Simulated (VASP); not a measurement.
# TiAu (Pmma) in VASP: single point with LDA

Aim: the single point of TiAu with LDA.

Everything below comes from runs of VASP 6.6.1. Logs are shortened: lines on timing, memory, paths and dates and some standing lists are left out, and cuts for length are marked.

## 1. The cell of the first run

It takes space group Pmma (No. 51, orthorhombic). Conventional cell: a = 4.615 Å, b = 2.955 Å, c = 4.948 Å, α = 90.00°, β = 90.00°, γ = 90.00°. Within 3.7 Å of Ti (site symmetry mm2) lie 8 Au at 2.83 to 2.90 Å and 4 Ti at 2.91 to 2.96 Å. Au (site symmetry mm2) has 8 Ti at 2.83 to 2.90 Å and 4 Au at 2.89 to 2.96 Å within 3.7 Å.

## 2. Single point, LDA

Contents of INCAR:

```
SYSTEM = TiAu
ALGO = Normal
EDIFF = 1E-6
ENCUT = 500
GGA_COMPAT = .FALSE.
ISIF = 2
ISMEAR = 1
LASPH = .TRUE.
LCHARG = .TRUE.
LELF = .TRUE.
LREAL = .FALSE.
LVHAR = .TRUE.
LWAVE = .FALSE.
NBANDS = 56
NELM = 120
PREC = Accurate
SIGMA = 0.05
```

Contents of KPOINTS:

```
k-points
0
G
  3 7 4
  0 0 0
```

Contents of POSCAR:

```
TiAu
1.0
    9.2301427400      0.0000000000      0.0000000000
    0.0000000000      2.9551944000      0.0000000000
    0.0000000000      0.0000000000      4.9475130000
Ti Au
4 4
Direct
    0.1250000000      0.0000000000      0.8201905100
    0.3750000000      0.0000000000      0.1798094900
    0.6250000000      0.0000000000      0.8201905100
    0.8750000000      0.0000000000      0.1798094900
    0.1250000000      0.5000000000      0.3241104800
    0.3750000000      0.5000000000      0.6758895200
    0.6250000000      0.5000000000      0.3241104800
    0.8750000000      0.5000000000      0.6758895200
```

Potentials or basis: VASP PAW LDA potentials, release 64 (Ti_sv, Au).

On the command line:

```sh
$ cat potpaw_LDA.64/Ti_sv/POTCAR potpaw_LDA.64/Au/POTCAR > POTCAR
$ mpirun -np 1 vasp_std > vasp.out
```

OUTCAR:

```text
SYSTEM = TiAu
   EDIFF = 1E-6
   ENCUT = 500
   ISIF = 2
   ISMEAR = 1
   LASPH = .TRUE.
   LREAL = .FALSE.
   NELM = 120
   PREC = Accurate

 ion  position               nearest neighbor table
   1  0.125  0.000  0.820-   6 2.83   8 2.83   6 2.83   8 2.83   5 2.86   5 2.86   5 2.90   5 2.90
                             4 2.91   2 2.91
   2  0.375  0.000  0.180-   5 2.83   7 2.83   5 2.83   7 2.83   6 2.86   6 2.86   6 2.90   6 2.90
                             1 2.91   3 2.91
   3  0.625  0.000  0.820-   6 2.83   8 2.83   6 2.83   8 2.83   7 2.86   7 2.86   7 2.90   7 2.90
                             4 2.91   2 2.91
   4  0.875  0.000  0.180-   5 2.83   7 2.83   5 2.83   7 2.83   8 2.86   8 2.86   8 2.90   8 2.90
                             1 2.91   3 2.91
   5  0.125  0.500  0.324-   2 2.83   4 2.83   2 2.83   4 2.83   1 2.86   1 2.86   8 2.89   6 2.89
                             1 2.90   1 2.90
   6  0.375  0.500  0.676-   1 2.83   3 2.83   1 2.83   3 2.83   2 2.86   2 2.86   7 2.89   5 2.89
                             2 2.90   2 2.90
   7  0.625  0.500  0.324-   2 2.83   4 2.83   2 2.83   4 2.83   3 2.86   3 2.86   8 2.89   6 2.89
                             3 2.90   3 2.90
   8  0.875  0.500  0.676-   1 2.83   3 2.83   1 2.83   3 2.83   4 2.86   4 2.86   7 2.89   5 2.89
                             4 2.90   4 2.90

  LATTYP: Found a simple orthorhombic cell.
 ALAT       =     2.9551944000
 B/A-ratio  =     1.6741751406
 C/A-ratio  =     3.1233622871

  Lattice vectors:

 A1 = (   0.0000000000,   2.9551944000,   0.0000000000)
 A2 = (   0.0000000000,   0.0000000000,   4.9475130000)
 A3 = (   9.2301427400,   0.0000000000,   0.0000000000)

Analysis of symmetry for initial positions (statically):
=====================================================================
 Subroutine PRICEL returns following result:

  LATTYP: Found a simple orthorhombic cell.
 ALAT       =     2.9551944000
 B/A-ratio  =     1.5616811435
 C/A-ratio  =     1.6741751406

  Lattice vectors:

 A1 = (   0.0000000000,  -2.9551944000,   0.0000000000)
 A2 = (   4.6150713700,   0.0000000000,   0.0000000000)
 A3 = (   0.0000000000,   0.0000000000,   4.9475130000)

   2 primitive cells build up your supercell.

 Routine SETGRP: Setting up the symmetry group for a
 simple orthorhombic supercell.

 Subroutine GETGRP returns: Found  8 space group operations
 (whereof  4 operations were pure point group operations)
 out of a pool of  8 trial point group operations.

The static configuration has the point symmetry C_2h.
 The point group associated with its full space group is D_2h.

Analysis of symmetry for dynamics (positions and initial velocities):
=====================================================================
 Subroutine PRICEL returns following result:

  LATTYP: Found a simple orthorhombic cell.
 ALAT       =     2.9551944000
 B/A-ratio  =     1.5616811435
 C/A-ratio  =     1.6741751406

  Lattice vectors:

 A1 = (   0.0000000000,  -2.9551944000,   0.0000000000)
 A2 = (   4.6150713700,   0.0000000000,   0.0000000000)
 A3 = (   0.0000000000,   0.0000000000,   4.9475130000)

   2 primitive cells build up your supercell.

 Routine SETGRP: Setting up the symmetry group for a
 simple orthorhombic supercell.

 Subroutine GETGRP returns: Found  8 space group operations
 (whereof  4 operations were pure point group operations)
 out of a pool of  8 trial point group operations.

The dynamic configuration has the point symmetry C_2h.
 The point group associated with its full space group is D_2h.

 Subroutine INISYM returns: Found  8 space group operations
 (whereof  4 operations are pure point group operations),
 and found     2 'primitive' translations

----------------------------------------------------------------------------------------

                                     Primitive cell

  volume of cell :      67.4763

  direct lattice vectors                    reciprocal lattice vectors
     0.000000000 -2.955194400  0.000000000     0.000000000 -0.338387214  0.000000000
     4.615071370  0.000000000  0.000000000     0.216681373  0.000000000  0.000000000
     0.000000000  0.000000000  4.947513000     0.000000000  0.000000000  0.202121753

  length of vectors
     2.955194400  4.615071370  4.947513000     0.338387214  0.216681373  0.202121753

  position of ions in fractional coordinates (direct lattice)
     0.000000000  0.250000000  0.820190510
     0.000000000  0.750000000  0.179809490
     0.500000000  0.250000000  0.324110480
     0.500000000  0.750000000  0.675889520

  ion indices of the primitive-cell ions
   primitive index   ion index
                 1           1
                 2           2
                 3           5
                 4           6

----------------------------------------------------------------------------------------

 KPOINTS: k-points

Automatic generation of k-mesh.
 Grid dimensions read from file:
 generate k-points for:    3    7    4

 Generating k-lattice:

  Cartesian coordinates                     Fractional coordinates (reciprocal lattice)
     0.036113562  0.000000000  0.000000000     0.333333333  0.000000000  0.000000000
     0.000000000  0.048341031  0.000000000     0.000000000  0.142857143  0.000000000
     0.000000000  0.000000000  0.050530438     0.000000000  0.000000000  0.250000000

  Length of vectors
     0.036113562  0.048341031  0.050530438

  Shift w.r.t. Gamma in fractional coordinates (k-lattice)
     0.000000000  0.000000000  0.000000000

 Subroutine IBZKPT returns following result:
 ===========================================

 Found     24 irreducible k-points:

 Following reciprocal coordinates:
            Coordinates               Weight
  0.000000  0.000000  0.000000      1.000000
  0.333333  0.000000  0.000000      2.000000
  0.000000  0.142857  0.000000      2.000000
  0.333333  0.142857  0.000000      4.000000
  0.000000  0.285714  0.000000      2.000000
  0.333333  0.285714  0.000000      4.000000
[... 16 lines left out ...]
  0.000000  0.428571  0.500000      2.000000
  0.333333  0.428571  0.500000      4.000000
   k-points           NKPTS =     24   k-points in BZ     NKDIM =     24   number of bands    NBANDS=     56
   number of dos      NEDOS =    301   number of ions     NIONS =      8
   total plane-waves  NPLWV =  60480
   dimension x,y,z NGX =    70 NGY =   24 NGZ =   36
   dimension x,y,z NGXF=   140 NGYF=   48 NGZF=   72
   ions per type =               4   4
   NGX,Y,Z   is equivalent  to a cutoff of  12.61, 13.50, 12.10 a.u.
   NGXF,Y,Z  is equivalent  to a cutoff of  25.22, 27.00, 24.19 a.u.
 SYSTEM =  TiAu
   PREC   = accura    normal or accurate (medium, high low for compatibility)
   ISTART =      0    job   : 0-new  1-cont  2-samecut
   ICHARG =      2    charge: 1-file 2-atom 10-const
   ISPIN  =      1    spin polarized calculation?
   LNONCOLLINEAR =      F non collinear calculations
   LSORBIT =      F    spin-orbit coupling
   LASPH  =      T    aspherical Exc in radial PAW
   ENCUT  =  500.0 eV  36.75 Ry    6.06 a.u.  16.83  5.39  9.02*2*pi/ulx,y,z
   NELM   =    120;   NELMIN=  2; NELMDL= -5     # of ELM steps
   EDIFF  = 0.1E-05   stopping-criterion for ELM
   LREAL  =      F    real-space projection
   EDIFFG = 0.1E-04   stopping-criterion for IOM
   NSW    =      0    number of steps for IOM
   IBRION =     -1    ionic relax: 0-MD 1-quasi-New 2-CG
   NFREE  =      0    steps in history (QN), initial steepest desc. (CG)
   ISIF   =      2    stress and relaxation
   ISYM   =      2    0-nonsym 1-usesym 2-fastsym
   POTIM  = 0.5000    time-step for ionic-motion
   TEBEG  =    0.0;   TEEND  =   0.0 temperature during run
   PSTRESS=    0.0 pullay stress
   NELECT =      92.0000    total number of electrons
   NUPDOWN=      -1.0000    fix difference up-down
   EMIN   =  10.00;   EMAX   =-10.00  energy-range for DOS
   EFERMI =   0.00;   METHOD = LEGACY
   ISMEAR =     1;   SIGMA  =   0.05  broadening in eV -4-tet -1-fermi 0-gaus
   EFERMI_NEDOS =   21; number of points for ismear=-14 and -15
   IALGO  =     38    algorithm
   IMIX   =      4    mixing-type and parameters
     AMIX     =   0.40;   BMIX     =  1.00
     AMIX_MAG =   1.60;   BMIX_MAG =  1.00
  volume/ion in A,a.u.               =      16.87       113.84
  Fermi-wavevector in a.u.,A,eV,Ry     =   1.440822  2.722759 28.245256  2.075968
  Thomas-Fermi vector in A             =   2.559523
   LORBIT       =      0    0 simple, 1 ext, 2 COOP (PROOUT), +10 PAW based schemes
   GGA     = CA    functional components
   LHFCALC =     F    Hartree Fock is set to
   AEXX    =    0.0000 exact exchange contribution
   IVDW    =     0    specifies the selected vdW correction
   LEPSILON=     F    determine dielectric tensor
   LRPA    =     F    only Hartree local field effects (RPA)
 non-spin polarized calculation
 Methfessel and Paxton  Order N= 1 SIGMA  =   0.05
  energy-cutoff  :      500.00
  volume of cell :      134.95
 maximum number of plane-waves:      3449
 NGX is ok and might be reduce to    70

 number of electron      92.0000010 magnetization

 Free energy of the ion-electron system (eV)
  ---------------------------------------------------
  ext. energy  EPLUGINS =         0.00000000
  ---------------------------------------------------
  free energy    TOTEN  =       -55.10969844 eV

  energy without entropy =      -55.10723755  energy(sigma->0) =      -55.10887814

 E-fermi :   9.2421     XC(G=0): -12.4939

 val. band max:        9.2369123798   @ k =   0.0000   0.4286   0.2500
 cond. band min:       9.2460287025   @ k =   0.3333   0.2857   0.2500
 fundamental gap:      0.0091163228
 Fermi energy:         9.2421075141

 k-point     1 :       0.0000    0.0000    0.0000
  band No.  band energies     occupation
      1     -47.1958      2.00000
      2     -47.1739      2.00000
      3     -47.1739      2.00000
      4     -47.1525      2.00000
      5     -23.9484      2.00000
      6     -23.9484      2.00000
[... 48 lines left out ...]
     55      11.1974      0.00000
     56      11.2729      0.00000

 k-point     2 :       0.3333    0.0000    0.0000
  band No.  band energies     occupation
      1     -47.1928      2.00000
      2     -47.1848      2.00000
      3     -47.1631      2.00000
      4     -47.1553      2.00000
      5     -23.9471      2.00000
      6     -23.9436      2.00000
[... 48 lines left out ...]
     55      11.1181      0.00000
     56      11.3047      0.00000

 k-point     3 :       0.0000    0.1429    0.0000
  band No.  band energies     occupation
      1     -47.1890      2.00000
      2     -47.1673      2.00000
      3     -47.1673      2.00000
      4     -47.1460      2.00000
      5     -23.9416      2.00000
      6     -23.9416      2.00000
[... 1172 lines left out ...]
 k-point    23 :       0.0000    0.4286    0.5000
  band No.  band energies     occupation
      1     -47.1610      2.00000
      2     -47.1408      2.00000
      3     -47.1408      2.00000
      4     -47.1204      2.00000
      5     -23.9195      2.00000
      6     -23.9195      2.00000
[... 48 lines left out ...]
     55      11.3918      0.00000
     56      11.4222      0.00000

 k-point    24 :       0.3333    0.4286    0.5000
  band No.  band energies     occupation
      1     -47.1583      2.00000
      2     -47.1509      2.00000
      3     -47.1307      2.00000
      4     -47.1232      2.00000
      5     -23.9162      2.00000
      6     -23.9115      2.00000
[... 48 lines left out ...]
     55      11.1563      0.00000
     56      11.3229      0.00000

------------------------ aborting loop because EDIFF is reached ----------------------------------------

  FORCE on cell =-STRESS in cart. coord.  units (eV):
  Direction    XX          YY          ZZ          XY          YZ          ZX
  --------------------------------------------------------------------------------------
  -------------------------------------------------------------------------------------
  Total       -7.6066692     -9.3517297     -8.0815924      0.0000000      0.0000000     -0.0000000
  in kB      -90.3074747   -111.0250847    -95.9458311      0.0000000      0.0000000     -0.0000000
  external PRESSURE =     -99.0927968 kB  Pullay stress =       0.0000000 kB

 VOLUME and BASIS-vectors are now :
 -----------------------------------------------------------------------------
  energy-cutoff  :      500.00
  volume of cell :      134.95
      direct lattice vectors                 reciprocal lattice vectors
     9.230142740  0.000000000  0.000000000     0.108340686  0.000000000  0.000000000
     0.000000000  2.955194400  0.000000000     0.000000000  0.338387214  0.000000000
     0.000000000  0.000000000  4.947513000     0.000000000  0.000000000  0.202121753

 POSITION                                       TOTAL-FORCE (eV/Angst)
 -----------------------------------------------------------------------------------
      1.15377      0.00000      4.05790         0.000000      0.000000     -0.345384
      3.46130      0.00000      0.88961         0.000000      0.000000      0.345384
      5.76884      0.00000      4.05790        -0.000000      0.000000     -0.345384
      8.07637      0.00000      0.88961         0.000000      0.000000      0.345384
      1.15377      1.47760      1.60354         0.000000     -0.000000     -0.097676
      3.46130      1.47760      3.34397        -0.000000      0.000000      0.097676
      5.76884      1.47760      1.60354         0.000000     -0.000000     -0.097676
      8.07637      1.47760      3.34397        -0.000000     -0.000000      0.097676
 -----------------------------------------------------------------------------------
    total drift:                                0.000000     -0.000000     -0.000000

  FREE ENERGIE OF THE ION-ELECTRON SYSTEM (eV)
  ---------------------------------------------------
  free  energy   TOTEN  =       -55.1096984387 eV

  energy  without entropy=      -55.1072375529  energy(sigma->0) =      -55.10887814
```

Wall time 4.6 min (1 thread of Intel Xeon 8259CL, shared host); peak memory 0.28 GiB.

Results:

```
Free energy            : -55.1097 eV
Pressure               : -9.9 GPa
Largest force          : 0.345 eV/Å
Band gap on the k mesh : zero (bands 46 and 47 overlap by 0.89 eV)
```

Forces in eV/Å, atoms in the order of the input:
```
Ti   0.000  0.000 -0.345
Ti   0.000  0.000  0.345
Ti   0.000  0.000 -0.345
Ti   0.000  0.000  0.345
Au   0.000  0.000 -0.098
Au   0.000  0.000  0.098
Au   0.000  0.000 -0.098
Au   0.000  0.000  0.098
```

Caveat: the cell stands under tension; spin-orbit coupling is left out, which moves the levels of the heavy elements.
